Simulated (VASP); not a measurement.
# Sr7MgO8 (a cell with a defect) in VASP: single point with PBEsol+D3(BJ)

Aim: the single point of Sr7MgO8 (a cell with a defect) with PBEsol+D3(BJ).

All numbers are computed with VASP 6.6.1; they aren't measurements. Logs are shortened: lines on timing, memory, paths and dates and some standing lists are left out, and cuts for length are marked.

### Step 1. The cell of the first run

The cell holds a defect, 16 atoms: a = 7.245 Å, b = 7.245 Å, c = 7.245 Å, α = 60.00°, β = 60.00°, γ = 60.00°.

### Step 2. Single point, PBEsol+D3(BJ), collinear spin

Input file INCAR:

```
SYSTEM = Sr7MgO8
PREC = Accurate ; ENCUT = 520
EDIFF = 1E-6 ; ISMEAR = -1
SIGMA = 0.05 ; LREAL = .FALSE.
LASPH = .TRUE. ; NELM = 200
ALGO = Normal ; ISIF = 2
LWAVE = .FALSE. ; LCHARG = .FALSE.
ISPIN = 2 ; MAGMOM = 0.125 0.125 0.125 0.125 0.125 0.125 0.125 0.125 0.125 0.125 0.125 0.125 0.125 0.125 0.125 0.125
LORBIT = 11 ; GGA = PS
IVDW = 12 ; NBANDS = 78
GGA_COMPAT = .FALSE.
```

Input file KPOINTS:

```
Automatic mesh
0
Gamma
  2 2 2
  0.5 0.5 0.5
```

Input file POSCAR:

```
Sr7MgO8
1.0
    0.0000000000      5.1227470000      5.1227470000
    5.1227470000      0.0000000000      5.1227470000
    5.1227470000      5.1227470000      0.0000000000
O Sr Mg
8 7 1
Direct
    0.7496670000      0.2531930000      0.2544450000
    0.2580810000      0.7459450000      0.7441940000
    0.2484370000      0.7531300000      0.2477790000
    0.7413810000      0.2504920000      0.7535320000
    0.2501560000      0.2499770000      0.7537640000
    0.7506600000      0.7512380000      0.2511000000
    0.2442640000      0.2481830000      0.2556550000
    0.7592140000      0.7470130000      0.7407310000
    0.9998730000      0.0014680000      0.9973440000
    0.9958480000      0.9966100000      0.4986590000
    0.5052010000      0.5014170000      0.0002790000
    0.0024350000      0.5033700000      0.9955600000
    0.4972970000      0.0057300000      0.4952540000
    0.4980940000      0.9971580000      0.0031590000
    0.9976310000      0.5002540000      0.5038690000
    0.4961710000      0.5047550000      0.4972380000
```

Potentials or basis: VASP PAW PBE potentials, release 64 (O, Sr_sv, Mg).

The run is started by

```console
$ cat potpaw_PBE.64/O/POTCAR potpaw_PBE.64/Sr_sv/POTCAR potpaw_PBE.64/Mg/POTCAR > POTCAR
$ mpirun -np 1 vasp_std > vasp.out
```

OUTCAR:

```text
SYSTEM = Sr7MgO8
   PREC = Accurate
   ENCUT = 520
   EDIFF = 1E-6
   ISMEAR = -1
   LREAL = .FALSE.
   LASPH = .TRUE.
   NELM = 200
   ISIF = 2
   ISPIN = 2
   LORBIT = 11
   GGA = PS
   IVDW = 12
 IVDW          = 12

 ion  position               nearest neighbor table
   1  0.750  0.253  0.254-  10 2.51  16 2.53  11 2.55  13 2.56  12 2.58   9 2.61
   2  0.258  0.746  0.744-  16 2.50  12 2.55  13 2.56  11 2.58  10 2.60   9 2.61
   3  0.248  0.753  0.248-  14 2.53  10 2.53  16 2.55   9 2.56  11 2.56  15 2.58
   4  0.741  0.250  0.754-  14 2.54  11 2.55  16 2.57   9 2.57  15 2.59  10 2.61
   5  0.250  0.250  0.754-  12 2.54  14 2.55   9 2.56  16 2.57  15 2.57  13 2.58
   6  0.751  0.751  0.251-  13 2.55   9 2.56  15 2.56  14 2.56  16 2.57  12 2.58
   7  0.244  0.248  0.256-  13 2.52  10 2.56  15 2.56  12 2.57  14 2.58  11 2.63
   8  0.759  0.747  0.741-  15 2.48  10 2.49  12 2.55  11 2.56  13 2.60  14 2.63
   9  1.000  0.001  0.997-   5 2.56   3 2.56   6 2.56   4 2.57   2 2.61   1 2.61  15 3.59  10 3.60
                            11 3.60  12 3.61  14 3.62  13 3.62  13 3.62  14 3.63  12 3.64  11 3.64
  10  0.996  0.997  0.499-   8 2.49   1 2.51   3 2.53   7 2.56   2 2.60   4 2.61  15 3.57  12 3.59
                            13 3.59  16 3.59   9 3.60  14 3.61  14 3.63   9 3.65  16 3.65  13 3.65
  11  0.505  0.501  0.000-   4 2.55   1 2.55   3 2.56   8 2.56   2 2.58   7 2.63  14 3.58  16 3.58
                            15 3.58  13 3.59  12 3.59   9 3.60   9 3.64  12 3.65  13 3.66  15 3.66
  12  0.002  0.503  0.996-   5 2.54   8 2.55   2 2.55   7 2.57   1 2.58   6 2.58  10 3.59  15 3.59
                            11 3.59  16 3.59   9 3.61  14 3.62  14 3.63   9 3.64  16 3.65  11 3.65
  13  0.497  0.006  0.495-   7 2.52   6 2.55   2 2.56   1 2.56   5 2.58   8 2.60  11 3.59  10 3.59
                            14 3.59  15 3.60  16 3.62   9 3.62   9 3.62  16 3.63  15 3.64  14 3.65
  14  0.498  0.997  0.003-   3 2.53   4 2.54   5 2.55   6 2.56   7 2.58   8 2.63  16 3.57  11 3.58
                            13 3.59  10 3.61   9 3.62  12 3.62  12 3.63   9 3.63  10 3.63  13 3.65
  15  0.998  0.500  0.504-   8 2.48   6 2.56   7 2.56   5 2.57   3 2.58   4 2.59  10 3.57  11 3.58
                            12 3.59   9 3.59  13 3.60  16 3.60  16 3.64  13 3.64   9 3.65  12 3.65
  16  0.496  0.505  0.497-   2 2.50   1 2.53   3 2.55   5 2.57   6 2.57   4 2.57  14 3.57  11 3.58
                            12 3.59  10 3.59  15 3.60  13 3.62  13 3.63  15 3.64  10 3.65  12 3.65

  LATTYP: Found a face centered cubic cell.
 ALAT       =    10.2454940000

  Lattice vectors:

 A1 = (   0.0000000000,   5.1227470000,   5.1227470000)
 A2 = (   5.1227470000,   0.0000000000,   5.1227470000)
 A3 = (   5.1227470000,   5.1227470000,   0.0000000000)

Analysis of symmetry for initial positions (statically):
=====================================================================
 Subroutine PRICEL returns:
 Original cell was already a primitive cell.

 Routine SETGRP: Setting up the symmetry group for a
 face centered cubic supercell.

 Subroutine GETGRP returns: Found  1 space group operations
 (whereof  1 operations were pure point group operations)
 out of a pool of 48 trial point group operations.

The static configuration has the point symmetry C_1 .

Analysis of symmetry for dynamics (positions and initial velocities):
[... 210 lines left out ...]
      6     -30.5747      1.00000
[... 1189 lines left out ...]
     71       7.8941      0.00000
     72       8.0575      0.00000
 Fermi energy:         2.5085578688

 spin component 2

 k-point     1 :       0.2500    0.2500    0.2500
  band No.  band energies     occupation
      1     -31.0642      1.00000
      2     -30.7402      1.00000
      3     -30.6698      1.00000
      4     -30.6330      1.00000
      5     -30.6232      1.00000
      6     -30.5747      1.00000
[... 1189 lines left out ...]
     71       7.8941      0.00000
     72       8.0575      0.00000
 [bands above 72 left out]

------------------------ aborting loop because EDIFF is reached ----------------------------------------

 Edisp (eV)   -3.94263

 E8    (eV) :    -2.8071

  FORCE on cell =-STRESS in cart. coord.  units (eV):
  Direction    XX          YY          ZZ          XY          YZ          ZX
  --------------------------------------------------------------------------------------
  -------------------------------------------------------------------------------------
  Total     -10.09340    -9.62994    -9.37379    -0.05909     0.07996     0.01381
  in kB     -60.14634   -57.38459   -55.85823    -0.35211     0.47647     0.08231
  external pressure =      -57.80 kB  Pullay stress =        0.00 kB

 VOLUME and BASIS-vectors are now :
 -----------------------------------------------------------------------------
  energy-cutoff  :      520.00
  volume of cell :      268.87
      direct lattice vectors                 reciprocal lattice vectors
     0.000000000  5.122747000  5.122747000    -0.097603883  0.097603883  0.097603883
     5.122747000  0.000000000  5.122747000     0.097603883 -0.097603883  0.097603883
     5.122747000  5.122747000  0.000000000     0.097603883  0.097603883 -0.097603883

 POSITION                                       TOTAL-FORCE (eV/Angst)
 -----------------------------------------------------------------------------------
      2.60050      5.14381      5.13740         0.470251     -0.260850     -0.018204
      7.63361      5.13440      5.14337        -0.442527     -0.070089     -0.044714
      5.12740      2.54199      5.13077        -0.111376      0.651035     -0.067753
      5.14336      7.65806      5.08111        -0.046455     -0.327479      0.141145
      5.14191      5.14283      2.56205        -0.099824     -0.145197      0.489983
      5.13472      5.13176      7.69384        -0.058071     -0.131713     -0.504385
[... 8 lines left out ...]
      5.14387      7.69180      7.67329        -0.311992     -0.201221     -0.082491
      5.13296      5.08898      5.12749         0.111361      0.296766      0.007301
 -----------------------------------------------------------------------------------
    total drift:                               -0.000082     -0.000007     -0.000146

  FREE ENERGIE OF THE ION-ELECTRON SYSTEM (eV)
  ---------------------------------------------------
  free  energy   TOTEN  =      -103.0374414267 eV

  energy  without entropy=     -103.0374414267  energy(sigma->0) =     -103.03744143

 total charge

# of ion       s       p       d       tot
------------------------------------------
    1        1.549   3.384   0.000   4.933
    2        1.548   3.379   0.000   4.927
    3        1.549   3.387   0.000   4.936
    4        1.548   3.379   0.000   4.927
    5        1.549   3.384   0.000   4.933
    6        1.549   3.382   0.000   4.931
[... 8 lines left out ...]
   15        2.016   5.784   0.263   8.064
   16        0.114   0.083   0.022   0.219
--------------------------------------------------
tot         26.614  67.665   1.848  96.127

 magnetization (x)

# of ion       s       p       d       tot
------------------------------------------
    1        0.000   0.000   0.000   0.000
    2        0.000   0.000   0.000   0.000
    3        0.000   0.000   0.000   0.000
    4        0.000   0.000   0.000   0.000
    5        0.000   0.000   0.000   0.000
    6        0.000   0.000   0.000   0.000
[... 8 lines left out ...]
   15        0.000  -0.000  -0.000  -0.000
   16       -0.000  -0.000  -0.000  -0.000
--------------------------------------------------
tot          0.000   0.000  -0.000   0.000
```

Wall time 21 min (1 thread of Intel Xeon (Emerald Rapids), shared host); peak memory 0.81 GiB.

What came out:

```yaml
Free_energy: -103.0374 eV
Pressure: -5.8 GPa
Largest_force: 0.664 eV/Å
Band_gap_on_the_k_mesh: 3.80 eV
Net_moment: 0.00 μB per cell
Valence_electrons_inside_the_program's_atomic_spheres: O 4.93, 4.94, 4.95, 4.96 (each value once); Sr 8.05, 8.07, 8.06 (each value once); Mg 0.22
Dispersion_energy_per_atom: -0.246 eV
```

Forces in eV/Å, atoms in the order of the input:
```
O    0.470 -0.261 -0.018
O   -0.443 -0.070 -0.045
O   -0.111  0.651 -0.068
O   -0.046 -0.327  0.141
O   -0.100 -0.145  0.490
O   -0.058 -0.132 -0.504
O   -0.107  0.020  0.217
O    0.341  0.028 -0.244
Sr  -0.048  0.001 -0.050
Sr   0.279  0.076  0.332
Sr  -0.122 -0.275 -0.234
Sr   0.059  0.313 -0.047
Sr  -0.019  0.129 -0.139
Sr   0.105 -0.104  0.245
Sr  -0.312 -0.201 -0.082
Mg   0.111  0.297  0.007
```

Caveat: three body term missing; the PAW data sets were made with another functional, which shifts forces and pressure a little.
